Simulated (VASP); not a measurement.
Wanted: the native input for a VASP 6.6.1 run.

```
Task                   : single point
Functional             : PBE
Potentials or basis    : VASP PAW PBE potentials, release 64 (Si, C)
Cutoff                 : 600 eV
k mesh                 : 7 × 7 × 7
Occupations            : gaussian, width 0.2 eV
Spin                   : no spin polarisation
Dipole correction      : no
Further INCAR settings : ALGO = Normal; EDIFF = 1e-06; NBANDS = 16
```

The structure of SiC3 lies in POSCAR:

```
SiC3
1.0
    1.4201272106      0.8199108273      4.6958957230
   -1.4201272106      0.8199108273      4.6958957230
    0.0000000000     -1.6398216547      4.6958957230
Si C
1 3
Direct
    0.0074937596      0.0074937596      0.0074937596
    0.5022090501      0.5022090501      0.5022090501
    0.3930296337      0.3930296337      0.3930296337
    0.8727675566      0.8727675566      0.8727675566
```

The input as run:

INCAR

```
PREC = Accurate
ENCUT = 600
EDIFF = 1E-6
ISMEAR = 0
SIGMA = 0.2
LREAL = F
LASPH = T
NELM = 120
ALGO = Normal
ISIF = 2
LWAVE = F
LCHARG = T
GGA = PE
LELF = T
LVHAR = T
NBANDS = 16
GGA_COMPAT = F
```

KPOINTS

```
regular mesh
0
Gamma
  7 7 7
```

Potentials or basis: VASP PAW PBE potentials, release 64 (Si, C).

The run is started by

```bash
$ cat potpaw_PBE.64/Si/POTCAR potpaw_PBE.64/C/POTCAR > POTCAR
$ mpirun -np 1 vasp_std > vasp.out
```

Results of the run:

- Pressure: -0.6 GPa
- Largest force: 0.057 eV/Å
- Band gap on the k mesh: 1.47 eV (least direct gap 3.10 eV)

Wall time 56 s on 1 thread of Intel Xeon 8481C, with other jobs on the host, peak memory 0.23 GiB.
